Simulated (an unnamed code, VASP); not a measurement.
## TiNi in VASP and in the unnamed code

INCAR

```
ALGO = Normal ; EDIFF = 1E-6
ENCUT = 520 ; GGA = PS
ISIF = 2 ; ISMEAR = 0
ISPIN = 2 ; LASPH = True
LCHARG = False ; LMAXMIX = 4
LORBIT = 11 ; LREAL = False
LWAVE = False ; MAGMOM = 0.31 0.25
NBANDS = 22 ; NELM = 150
PREC = Accurate ; SIGMA = 0.15
```

KPOINTS

```
k-points
0
Gamma
  16 16 16
```

POSCAR

```
TiNi
1.0
    3.0150000000      0.0000000000      0.0000000000
    0.0000000000      3.0150000000      0.0000000000
    0.0000000000      0.0000000000      3.0150000000
Ti Ni
1 1
Direct
    0.5957463133      0.5957463133      0.5957463133
    0.0000000000      0.0000000000      0.0000000000
```

Input for the unnamed code:

```yaml
crystal:
  lattice:
    - [3.015, 0.0, 0.0]
    - [0.0, 3.015, 0.0]
    - [0.0, 0.0, 3.015]
  atoms:
    - { symbol: Ti, position: [0.5957463133, 0.5957463133, 0.5957463133], spin: 0.31 }
    - { symbol: Ni, position: [0.0, 0.0, 0.0], spin: 0.25 }
basis:
  ecutwfc: 420
kpoints:
  mp_grid: { grid: [16, 16, 16] }
hamiltonian:
  xc: pbesol
scf:
  occupations: { method: gaussian, width: 0.15 }
output:
  forces: true
  stress: true
  eigenvalues: true
  populations: true
magnetization:
  spin_polarized: true
```

Change from the starting cell: all Ti atoms moved -0.500 Å, as atom 1 towards its neighbour atom 2 (Ni) at 2.611 Å.

Alike in both runs: task single point; functional PBEsol; k mesh 16 × 16 × 16; occupations gaussian, width 0.15 eV; collinear spin.

|  | VASP | unnamed code |
| --- | --- | --- |
| version | VASP 6.6.1 | unnamed code |
| potentials or method | VASP PAW PBE potentials, release 64 (Ti_sv, Ni) | scalar-relativistic, plane waves, PAW |
| plane-wave cutoff (eV) | 520 | 420 |
| valence electrons in the cell | 22 | 30 |

```csv
,VASP,unnamed code,unnamed code less VASP
gap on the k mesh at the Fermi level (eV),none,none,-
pressure (GPa),5.3,5.2,-0.14
"traceless stress, the component that is largest in VASP (GPa)",5.90,5.48,-0.421
rms of the force components (eV/Å),1.411,1.365,-0.0460
net moment per atom (μB),0.00,0.00,0.000
```

VASP's potentials were made for PBE, not for PBEsol. Atom by atom the forces differ by 0.046 eV/Å (rms over components). A gap of «none» marks a metal or a gap that the smearing closes. VASP's potentials hold 22 valence electrons a cell and the unnamed code's 30, so a difference there can come from the potentials and not from the codes. The unnamed code's warnings: seeded moment not kept.
